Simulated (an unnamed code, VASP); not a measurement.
Cu: VASP beside the unnamed code

```
Cu
1.0
     0.00000   -3.51759    0.00000
    -4.59491    1.75880    0.00000
     2.26751    0.00000   -6.02201
Cu
1
Direct
  0.00000 0.00000 0.50000
```

Alike in both runs: task single point; functional PBE; k mesh 8 × 8 × 4; occupations gaussian, width 0.1 eV; collinear spin.

```csv
,VASP,unnamed code
version,VASP 6.6.1,unnamed code
potentials or method,"VASP PAW PBE potentials, release 64 (Cu), cutoff 520 eV","scalar-relativistic, plane waves, PAW"
valence electrons in the cell,11,19
```

```csv
,VASP,unnamed code,unnamed code less VASP
gap on the k mesh at the Fermi level (eV),none,none,-
net moment per atom (μB),0.00,0.00,0.000
```

A gap of «none» marks a metal or a gap that the smearing closes. With one functional, cell and mesh, what is left measures potentials, basis and numerics. VASP's potentials hold 11 valence electrons a cell and the unnamed code's 19, so a difference there can come from the potentials and not from the codes. The unnamed code's warnings: seeded moment not kept.

Run times:

|  | VASP | unnamed code |
| --- | --- | --- |
| wall time | not given | 21 s |
| run on | 1 core | 2 threads |
| processor | AMD EPYC 7R43 (Zen 3) | Arm Neoverse N1 |
| launch command | `mpirun -np 1 vasp_std > vasp.out` | `dft run input.yaml --threads 2 --pin off --max-ram 4096MiB --backend cpu --events-out ev --progress --plain --runs-dir out` |

Each run was timed once on a shared host, so it is rough. A run may also have computed things that aren't shown. The unnamed code was a development build.
